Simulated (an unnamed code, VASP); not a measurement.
## Two plane-wave programs on SiC4

```
Si C
1.0
     1.68813    0.97464    5.51340
    -1.68813    0.97464    5.51340
     0.00000   -1.94928    5.51340
Si C
1 4
Cartesian
  0.0000 0.0000 0.0000
  0.0000 0.0000 10.3376
  0.0000 0.0000 2.0675
  0.0000 0.0000 14.4727
  0.0000 0.0000 6.2026
```

Change from the starting cell: ordered vacancies on the cation sites of fluorite (R-3m, No. 166).

Alike in both runs: task relaxation of cell and atoms; functional PBE; k mesh 6 × 6 × 6; occupations gaussian, width 0.1 eV; no spin polarisation.

|  | VASP | unnamed code |
| --- | --- | --- |
| version | VASP 6.6.1 | unnamed code |
| potentials or method | VASP PAW PBE potentials, release 64 (Si, C), cutoff 600 eV | scalar-relativistic, plane waves, PAW |
| valence electrons in the cell | 20 | 20 |

The unnamed code gave:

| Quantity | Value |
| --- | --- |
| gap on the k mesh at the Fermi level, each at its own relaxed structure (eV) | none |
| relaxed volume (Å³/atom) | 11.17 |
| relaxed cell length with the largest relative difference (Å) | 9.596 |

Problem. What did VASP give for the same quantities?

Solution. gap on the k mesh at the Fermi level, each at its own relaxed structure (eV): none; relaxed volume (Å³/atom): 7.31; relaxed cell length with the largest relative difference (Å): 6.702.

A gap of «none» marks a metal or a gap that the smearing closes. One of these differences is far larger than is usual between the two programs; its cause wasn't traced.

The k mesh is coarse, so the values compare programs but aren't converged. Noted on VASP's run: the volume moved by over 15 %.

Time and hardware:

|  | VASP | unnamed code |
| --- | --- | --- |
| wall time | not given | 47 s |
| run on | 1 core | 1 thread |
| processor | Intel Xeon 6975P-C (Granite Rapids) | Arm Neoverse V2 |
| launch command | `mpirun -np 1 vasp_std > vasp.out` | `dft run input.yaml --threads 1 --pin off --max-ram 2560MiB --backend cpu --events-out ev --progress --plain --runs-dir out` |

Each run was timed once on a shared host, so it is rough. The unnamed code's time covers its whole relaxation, of 31 steps. The unnamed code was a development build.
